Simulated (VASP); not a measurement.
# Ta2CF2 in VASP: relaxation of the atoms with PBE+D3(BJ)

Aim: the relaxation of the atoms of Ta2CF2 with PBE+D3(BJ).

Everything below comes from runs of VASP 6.6.1. Logs are shortened: lines on timing, memory, paths and dates and some standing lists are left out, and cuts for length are marked.

## (1) The cell of the first run

The cell holds a slab with vacuum, 5 atoms: a = 3.181 Å, b = 3.181 Å, c = 23.007 Å, α = 90.00°, β = 90.00°, γ = 120.00°.

## (2) Relaxation of the atoms, PBE+D3(BJ)

Contents of INCAR:

```
SYSTEM = Ta2CF2
  ALGO = Normal
  DIPOL = 0.5 0.5 0.500
  EDIFF = 1E-7
  EDIFFG = -0.04
  ENCUT = 520
  GGA = PE
  GGA_COMPAT = .FALSE.
  IBRION = 2
  IDIPOL = 3
  ISIF = 2
  ISMEAR = 0
  IVDW = 12
  LASPH = .TRUE.
  LCHARG = .FALSE.
  LDIPOL = .TRUE.
  LREAL = .FALSE.
  LWAVE = .FALSE.
  NELM = 120
  NELMDL = -8
  NELMIN = 4
  NSW = 60
  PREC = Accurate
  SIGMA = 0.05
```

Contents of KPOINTS:

```
k-points
0
G
  9 9 1
  0 0 0
```

Contents of POSCAR:

```
Ta2CF2
1.0
    3.1811274982      0.0000000000      0.0000000000
   -1.5905637491      2.7549372261      0.0000000000
    0.0000000000      0.0000000000     23.0067894164
Ta C F
2 1 2
Direct
    0.3333333333      0.6666666667      0.5476039387
    0.6666666667      0.3333333333      0.4523960614
    0.0000000000      0.0000000000      0.4999999999
    0.6666666667      0.3333333333      0.6088111280
    0.3333333333      0.6666666667      0.3911888720
```

Potentials or basis: VASP PAW PBE potentials, release 64 (Ta_pv, C, F).

Launch:

```
$ cat potpaw_PBE.64/Ta_pv/POTCAR potpaw_PBE.64/C/POTCAR potpaw_PBE.64/F/POTCAR > POTCAR
$ mpirun -np 1 vasp_std > vasp.out
```

OUTCAR:

```text
SYSTEM = Ta2CF2
   EDIFF = 1E-7
   EDIFFG = -0.04
   ENCUT = 520
   GGA = PE
   IBRION = 2
   ISIF = 2
   ISMEAR = 0
   IVDW = 12
   LASPH = .TRUE.
   LREAL = .FALSE.
   NELM = 120
   NELMDL = -8
   NELMIN = 4
   NSW = 60
   PREC = Accurate
 IVDW          = 12

 ion  position               nearest neighbor table
   1  0.333  0.667  0.548-   3 2.14   3 2.14   3 2.14   4 2.31   4 2.31   4 2.31   2 2.86   2 2.86
                             2 2.86
   2  0.667  0.333  0.452-   3 2.14   3 2.14   3 2.14   5 2.31   5 2.31   5 2.31   1 2.86   1 2.86
                             1 2.86
   3  0.000  0.000  0.500-   2 2.14   2 2.14   2 2.14   1 2.14   1 2.14   1 2.14
   4  0.667  0.333  0.609-   1 2.31   1 2.31   1 2.31
   5  0.333  0.667  0.391-   2 2.31   2 2.31   2 2.31

  LATTYP: Found a hexagonal cell.
 ALAT       =     3.1811274982
 C/A-ratio  =     7.2322751695

  Lattice vectors:

 A1 = (   3.1811274982,   0.0000000000,   0.0000000000)
 A2 = (  -1.5905637491,   2.7549372261,   0.0000000000)
 A3 = (   0.0000000000,   0.0000000000,  23.0067894164)

Analysis of symmetry for initial positions (statically):
=====================================================================
 Subroutine PRICEL returns:
 Original cell was already a primitive cell.

 Routine SETGRP: Setting up the symmetry group for a
 hexagonal supercell.

 Subroutine GETGRP returns: Found 12 space group operations
 (whereof 12 operations were pure point group operations)
 out of a pool of 24 trial point group operations.

The static configuration has the point symmetry D_3d.

Analysis of symmetry for dynamics (positions and initial velocities):
=====================================================================
 Subroutine PRICEL returns:
 Original cell was already a primitive cell.

 Routine SETGRP: Setting up the symmetry group for a
 hexagonal supercell.

 Subroutine GETGRP returns: Found 12 space group operations
 (whereof 12 operations were pure point group operations)
 out of a pool of 24 trial point group operations.

The dynamic configuration has the point symmetry D_3d.

 Subroutine INISYM returns: Found 12 space group operations
 (whereof 12 operations are pure point group operations),
 and found     1 'primitive' translations

----------------------------------------------------------------------------------------

                                     Primitive cell

  volume of cell :     201.6271

  direct lattice vectors                    reciprocal lattice vectors
     3.181127498  0.000000000  0.000000000     0.314353952  0.181492339  0.000000000
    -1.590563749  2.754937226  0.000000000     0.000000000  0.362984677  0.000000000
     0.000000000  0.000000000 23.006789416     0.000000000  0.000000000  0.043465430

  length of vectors
     3.181127498  3.181127498 23.006789416     0.362984677  0.362984677  0.043465430

  position of ions in fractional coordinates (direct lattice)
     0.333333333  0.666666667  0.547603939
     0.666666667  0.333333333  0.452396061
     0.000000000  0.000000000  0.500000000
     0.666666667  0.333333333  0.608811128
     0.333333333  0.666666667  0.391188872

  ion indices of the primitive-cell ions
   primitive index   ion index
                 1           1
                 2           2
                 3           3
                 4           4
                 5           5

----------------------------------------------------------------------------------------

 KPOINTS: k-points

Automatic generation of k-mesh.
 Grid dimensions read from file:
 generate k-points for:    9    9    1

 Generating k-lattice:

  Cartesian coordinates                     Fractional coordinates (reciprocal lattice)
     0.034928217  0.020165815  0.000000000     0.111111111  0.000000000  0.000000000
     0.000000000  0.040331631  0.000000000     0.000000000  0.111111111  0.000000000
     0.000000000  0.000000000  0.043465430     0.000000000  0.000000000  1.000000000

  Length of vectors
     0.040331631  0.040331631  0.043465430

  Shift w.r.t. Gamma in fractional coordinates (k-lattice)
     0.000000000  0.000000000  0.000000000

 Subroutine IBZKPT returns following result:
 ===========================================

 Found     12 irreducible k-points:

 Following reciprocal coordinates:
            Coordinates               Weight
  0.000000  0.000000  0.000000      1.000000
  0.111111 -0.000000  0.000000      6.000000
  0.222222  0.000000  0.000000      6.000000
  0.333333 -0.000000  0.000000      6.000000
  0.444444  0.000000  0.000000      6.000000
  0.111111  0.111111  0.000000      6.000000
  0.222222  0.111111  0.000000     12.000000
  0.333333  0.111111  0.000000     12.000000
  0.444444  0.111111  0.000000      6.000000
  0.222222  0.222222  0.000000      6.000000
  0.333333  0.222222  0.000000     12.000000
  0.333333  0.333333  0.000000      2.000000
   k-points           NKPTS =     12   k-points in BZ     NKDIM =     12   number of bands    NBANDS=     24
   number of dos      NEDOS =    301   number of ions     NIONS =      5
   total plane-waves  NPLWV = 103680
   dimension x,y,z NGX =    24 NGY =   24 NGZ =  180
   dimension x,y,z NGXF=    48 NGYF=   48 NGZF=  360
   ions per type =               2   1   2
   NGX,Y,Z   is equivalent  to a cutoff of  12.54, 12.54, 13.01 a.u.
   NGXF,Y,Z  is equivalent  to a cutoff of  25.08, 25.08, 26.01 a.u.
 SYSTEM =  Ta2CF2
   PREC   = accura    normal or accurate (medium, high low for compatibility)
   ISTART =      0    job   : 0-new  1-cont  2-samecut
   ICHARG =      2    charge: 1-file 2-atom 10-const
   ISPIN  =      1    spin polarized calculation?
   LNONCOLLINEAR =      F non collinear calculations
   LSORBIT =      F    spin-orbit coupling
   LASPH  =      T    aspherical Exc in radial PAW
   ENCUT  =  520.0 eV  38.22 Ry    6.18 a.u.   5.91  5.91 42.78*2*pi/ulx,y,z
   NELM   =    120;   NELMIN=  4; NELMDL= -8     # of ELM steps
   EDIFF  = 0.1E-06   stopping-criterion for ELM
   LREAL  =      F    real-space projection
   EDIFFG = -.4E-01   stopping-criterion for IOM
   NSW    =     60    number of steps for IOM
   IBRION =      2    ionic relax: 0-MD 1-quasi-New 2-CG
   NFREE  =      1    steps in history (QN), initial steepest desc. (CG)
   ISIF   =      2    stress and relaxation
   ISYM   =      2    0-nonsym 1-usesym 2-fastsym
   POTIM  = 0.5000    time-step for ionic-motion
   TEBEG  =    0.0;   TEEND  =   0.0 temperature during run
   PSTRESS=    0.0 pullay stress
   NELECT =      40.0000    total number of electrons
   NUPDOWN=      -1.0000    fix difference up-down
   EMIN   =  10.00;   EMAX   =-10.00  energy-range for DOS
   EFERMI =   0.00;   METHOD = LEGACY
   ISMEAR =     0;   SIGMA  =   0.05  broadening in eV -4-tet -1-fermi 0-gaus
   EFERMI_NEDOS =   21; number of points for ismear=-14 and -15
   IALGO  =     38    algorithm
   IMIX   =      4    mixing-type and parameters
     AMIX     =   0.40;   BMIX     =  1.00
     AMIX_MAG =   1.60;   BMIX_MAG =  1.00
  volume/ion in A,a.u.               =      40.33       272.13
  Fermi-wavevector in a.u.,A,eV,Ry     =   0.954799  1.804308 12.403627  0.911641
  Thomas-Fermi vector in A             =   2.083578
   LORBIT       =      0    0 simple, 1 ext, 2 COOP (PROOUT), +10 PAW based schemes
   GGA     = PE    functional components
   LHFCALC =     F    Hartree Fock is set to
   AEXX    =    0.0000 exact exchange contribution
   IVDW    =    12    specifies the selected vdW correction
   LEPSILON=     F    determine dielectric tensor
   LRPA    =     F    only Hartree local field effects (RPA)
 conjugate gradient relaxation of ions
 non-spin polarized calculation
 Gauss-broadening in eV      SIGMA  =   0.05
  energy-cutoff  :      520.00
  volume of cell :      201.63
 maximum number of plane-waves:      5458
 NGX is ok and might be reduce to    24
   NGX = 11   NGY = 11   NGZ = 85

 dipolmoment           0.000000      0.000000      0.000000 electrons x Angstroem

--------------------------------------- Ionic step        1  -------------------------------------------

 number of electron      40.0000005 magnetization

 Free energy of the ion-electron system (eV)
  ---------------------------------------------------
  ext. energy  EPLUGINS =         0.00000000
  ---------------------------------------------------
  free energy    TOTEN  =       -44.29756608 eV

  energy without entropy =      -44.29547649  energy(sigma->0) =      -44.29652129

------------------------ aborting loop because EDIFF is reached ----------------------------------------

 Edisp (eV)   -1.06320

 E8    (eV) :    -0.5075

  FORCE on cell =-STRESS in cart. coord.  units (eV):
  Direction    XX          YY          ZZ          XY          YZ          ZX
  --------------------------------------------------------------------------------------
  -------------------------------------------------------------------------------------
  Total       0.23644     0.23644    -0.18575     0.00000     0.00000     0.00000
  in kB       1.87883     1.87883    -1.47605     0.00000     0.00000     0.00000
  external pressure =        0.76 kB  Pullay stress =        0.00 kB
[... 67 lines left out ...]
  energy  without entropy=      -45.3585042680  energy(sigma->0) =      -45.35954906

--------------------------------------- Ionic step        3  -------------------------------------------

 number of electron      40.0000005 magnetization

 dipolmoment           0.000000      0.000000     -0.000000 electrons x Angstroem

 Free energy of the ion-electron system (eV)
  ---------------------------------------------------
  ext. energy  EPLUGINS =         0.00000000
  ---------------------------------------------------
  free energy    TOTEN  =       -44.29754557 eV

  energy without entropy =      -44.29545598  energy(sigma->0) =      -44.29650077

 E-fermi :  -0.8511     XC(G=0):  -3.9321

 val. band max:       -1.1139741899   @ k =   0.3333   0.1111   0.0000
 cond. band min:      -0.8510931570   @ k =   0.1111   0.1111   0.0000
 fundamental gap:      0.2628810330
 Fermi energy:        -0.8510931570

 k-point     1 :       0.0000    0.0000    0.0000
  band No.  band energies     occupation
      1     -37.1174      2.00000
      2     -36.4366      2.00000
      3     -36.4366      2.00000
      4     -36.3986      2.00000
      5     -36.3016      2.00000
      6     -36.3016      2.00000
[... 313 lines left out ...]
     23       1.3545      0.00000
     24       1.3545      0.00000

------------------------ aborting loop because EDIFF is reached ----------------------------------------

 vacuum level on the upper side and lower side of the slab       (xc-potential included)        -0.008        -0.008

 Edisp (eV)   -1.06339

 E8    (eV) :    -0.5076

  FORCE on cell =-STRESS in cart. coord.  units (eV):
  Direction    XX          YY          ZZ          XY          YZ          ZX
  --------------------------------------------------------------------------------------
  -------------------------------------------------------------------------------------
  Total       0.27199     0.27199    -0.11555     0.00000     0.00000     0.00000
  in kB       2.16132     2.16132    -0.91819     0.00000     0.00000     0.00000
  external pressure =        1.13 kB  Pullay stress =        0.00 kB
[... 20 lines left out ...]
  FREE ENERGIE OF THE ION-ELECTRON SYSTEM (eV)
  ---------------------------------------------------
  free  energy   TOTEN  =       -45.3609334649 eV

  energy  without entropy=      -45.3588438739  energy(sigma->0) =      -45.35988867

 reached required accuracy - stopping structural energy minimisation

 vacuum level on the upper side and lower side of the slab         3.129         3.129
```

Wall time 6.5 min (1 thread of Intel Xeon 8259CL, shared host); peak memory 0.36 GiB.

What came out:

```
Free energy                : -45.3609 eV
Energy gained by relaxing  : 0.0 meV/atom
Ionic steps                : 3
Band gap on the k mesh     : zero (bands 20 and 21 overlap by 1.86 eV)
Dispersion energy per atom : -0.213 eV
```

The path:
| step | energy change (eV) | largest force (eV/Å) | pressure (GPa) |
| --- | --- | --- | --- |
| 1 | 0.0000 | 0.0888 | 0.08 |
| 2 | 0.0002 | 0.1268 | 0.17 |
| 3 | -0.0002 | 0.0018 | 0.11 |

Final structure:
```cif
data_structure
_symmetry_space_group_name_H-M 'P 1'
_symmetry_Int_Tables_number 1
_cell_length_a 3.1811
_cell_length_b 3.1811
_cell_length_c 23.0068
_cell_angle_alpha 90.000
_cell_angle_beta 90.000
_cell_angle_gamma 120.000
_cell_volume 201.63
loop_
_atom_site_label
_atom_site_type_symbol
_atom_site_fract_x
_atom_site_fract_y
_atom_site_fract_z
_atom_site_occupancy
Ta1 Ta 0.33333 0.66667 0.54753 1
Ta2 Ta 0.66667 0.33333 0.45247 1
C1 C 0.00000 0.00000 0.50000 1
F1 F 0.66667 0.33333 0.60883 1
F2 F 0.33333 0.66667 0.39117 1
```

Levels at points of the mesh, in eV from the Fermi level:
| k point | band 18 | band 19 | band 20 | band 21 | band 22 | band 23 |
| --- | --- | --- | --- | --- | --- | --- |
| (0.00, 0.00, 0.00) | -5.07 | -1.65 | -1.65 | -0.52 | 0.72 | 1.40 |

Caveat: spin-orbit coupling is left out, which moves the levels of the heavy elements.

The gap in the log of VASP goes by the Fermi energy; the results here count the filled bands.